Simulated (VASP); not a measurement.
Wanted: the native input for a VASP 6.6.1 run.

* Task: single point
* Functional: LDA
* Potentials or basis: VASP PAW LDA potentials, release 64 (Rh_pv)
* Cutoff: 500 eV
* k mesh: 18 × 18 × 18
* Occupations: gaussian, width 0.1 eV
* Spin: no spin polarisation
* Dipole correction: no
* Further INCAR settings: ALGO = Normal; EDIFF = 1e-06; NBANDS = 14

The structure of Rh lies in POSCAR:

```
Rh
1.0
    0.0000000000      1.8770649729      1.8770649729
    1.8770649729      0.0000000000      1.8770649729
    1.8770649729      1.8770649729      0.0000000000
Rh
1
Direct
    0.0000000000      0.0000000000      0.0000000000
```

The input as run:

INCAR

```
  ALGO = Normal
  EDIFF = 1E-6
  ENCUT = 500
  GGA = CA
  GGA_COMPAT = F
  ISIF = 2
  ISMEAR = 0
  LASPH = T
  LCHARG = F
  LREAL = F
  LWAVE = F
  NBANDS = 14
  NELM = 120
  PREC = Accurate
  SIGMA = 0.1
```

KPOINTS

```
k-points
0
Gamma
  18 18 18
```

Potentials or basis: VASP PAW LDA potentials, release 64 (Rh_pv).

Run with:

```sh
$ cat potpaw_LDA.64/Rh_pv/POTCAR > POTCAR
$ mpirun -np 1 vasp_std > vasp.out
```

It gave:

```yaml
Pressure: 0.9 GPa
Band_gap_on_the_k_mesh: zero (an odd number of electrons rules out a gap without spin polarisation)
```

Run time: 20 s on 1 thread of Intel Xeon 8481C, with other jobs on the host, peak memory 0.14 GiB.
